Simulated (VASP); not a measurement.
# Ni: single point with PBEsol

Crystal: Ni.

```xyz
1
Lattice="-1.2730 1.2730 1.4944 1.2730 -1.2730 1.4944 1.2730 1.2730 -1.4944" Properties=species:S:1:pos:R:3 pbc="T T T"
Ni    0.0000    0.0000    0.0000
```

This cell differs from its parent crystal: strain -0.080 along x and y, +0.080 along z.

```yaml
Program: VASP 6.6.1
Task: single point
Functional: PBEsol
Potentials_or_basis: VASP PAW PBE potentials, release 64 (Ni)
Cutoff: 600 eV
k_mesh: 24 × 24 × 24
Occupations: gaussian, width 0.15 eV
Spin: collinear spin, ferromagnetic start
Starting_moments: "[0.5] μB"
```

```yaml
Pressure: 19.7 GPa
Net_moment: 0.54 μB per cell
Site_moments: Ni +0.54 μB
Valence_electrons_inside_the_program's_atomic_spheres: Ni 9.55
```

Stress tensor (GPa, compression positive):
```
15.82  0.00  0.00
 0.00 15.82  0.00
 0.00  0.00 27.61
```

Levels at points of the mesh, in eV from the Fermi level:
Spin up:
```tsv
k point	band 3	band 4	band 5	band 6	band 7	band 8
(0.00, 0.00, 0.00)	-2.83	-2.00	-1.71	-0.78	25.54	28.58
(0.50, 0.00, 0.00)	-1.78	-0.69	-0.34	-0.13	6.84	21.59
(0.50, 0.50, 0.00)	-0.62	-0.54	0.02	1.08	8.70	17.77
(0.50, 0.50, 0.50)	-0.37	-0.21	-0.21	6.28	12.84	12.84
```
Spin down:
```csv
k point,band 3,band 4,band 5,band 6,band 7,band 8
"(0.00, 0.00, 0.00)",-2.20,-1.43,-1.13,-0.28,25.47,28.54
"(0.50, 0.00, 0.00)",-1.26,-0.35,-0.10,0.56,7.22,21.54
"(0.50, 0.50, 0.00)",-0.01,0.01,0.77,1.08,8.98,17.77
"(0.50, 0.50, 0.50)",0.25,0.53,0.53,6.31,12.88,12.88
```

It took 4.1 min on 1 thread of Oxide Virtual Turin-like Processor, on a shared host, peak memory 0.33 GiB.

Caveat: the cell differs from its parent crystal (strain -0.080 along x and y, +0.080 along z); the stress differs along the axes, from 16 to 28 GPa; the PAW data sets were made with another functional, which shifts forces and pressure a little.
